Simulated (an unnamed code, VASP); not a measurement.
# One calculation of ZrS2, two programs

The input POSCAR:

```
ZrS2
1.0
    3.7279135105     -0.0005740238      0.0000000000
   -1.8644477220      3.1904788339      0.0000000000
    0.0000000000      0.0000000000      6.0866800595
Zr S
1 2
Direct
    0.0000000000      0.0000000000      0.0000000000
    0.6659103852      0.3317346939      0.7650997166
    0.3340896148      0.6682653061      0.2349002834
```

The input INCAR.step1:

```
  PREC = Accurate
  ENCUT = 550
  ISMEAR = 0
  SIGMA = 0.02
  LREAL = F
  LASPH = T
  NELM = 120
  NBANDS = 19
  GGA = PE
  ALGO = Normal
  EDIFF = 1E-5
  LWAVE = T
  LCHARG = F
  GGA_COMPAT = F
```

File INCAR.step2:

```
  PREC = Accurate
  ENCUT = 550
  EDIFF = 1E-6
  ISMEAR = 0
  SIGMA = 0.02
  LREAL = F
  LASPH = T
  NELM = 120
  ALGO = Normal
  ISIF = 2
  LWAVE = F
  LCHARG = F
  METAGGA = R2SCAN
  LMIXTAU = T
  NBANDS = 19
  ISTART = 1
  GGA_COMPAT = F
```

KPOINTS

```
regular mesh
0
Gamma
  12 12 6
```

Input for the unnamed code:

```yaml
crystal:
  lattice:
    - [3.7279135105, -0.0005740238, 0.0]
    - [-1.864447722, 3.1904788339, 0.0]
    - [0.0, 0.0, 6.0866800595]
  atoms:
    - { symbol: Zr, position: [0.0, 0.0, 0.0] }
    - { symbol: S, position: [0.6659103852, 0.3317346939, 0.7650997166] }
    - { symbol: S, position: [0.3340896148, 0.6682653061, 0.2349002834] }
basis:
  ecutwfc: 500
kpoints:
  mp_grid: { grid: [12, 12, 6] }
  band_path: { path: [VBM, CBM], npoints: 2 }
hamiltonian:
  xc: r2scan
scf:
  occupations: { method: gaussian, width: 0.02 }
output:
  forces: true
  stress: true
  eigenvalues: true
checkpoint:
  read: start.run
  write: ck
  compress: false
  write_wavefunctions: false
  write_every: 100000
```

Alike in both runs: task single point; functional r2SCAN; k mesh 12 × 12 × 6; occupations gaussian, width 0.02 eV; no spin polarisation.

```csv
,VASP,unnamed code
version,VASP 6.6.1,unnamed code
potentials or method,"VASP PAW PBE potentials, release 64 (Zr_sv, S)","scalar-relativistic, plane waves, PAW"
plane-wave cutoff (eV),550,500
valence electrons in the cell,24,24
```

```tsv
	VASP	unnamed code	unnamed code less VASP
gap on the k mesh at the Fermi level (eV)	1.38	1.38	-0.003
least direct gap on the mesh (eV)	1.93	1.92	-0.006
pressure (GPa)	-0.4	-0.4	+0.04
traceless stress, the component that is largest in VASP (GPa)	-0.85	-0.84	+0.015
```

VASP's potentials were made for PBE, not for r2SCAN.

How long it took:

|  | unnamed code | VASP |
| --- | --- | --- |
| wall time | 149 s | not given |
| run on | 1 thread | 1 core |
| processor | Intel Xeon at 2.5 GHz (Skylake/Cascade Lake) | virtual AMD Turin |
| launch command | `dft run input.yaml --threads 1 --pin off --max-ram 2560MiB --backend cpu --events-out ev --progress --plain --runs-dir out` | `mpirun -np 1 vasp_std > vasp.out` |

Each run was timed once on a host shared with other jobs, which can slow it. A time includes anything else that the run computed. The unnamed code was a development build. These times show the scale of the cost.
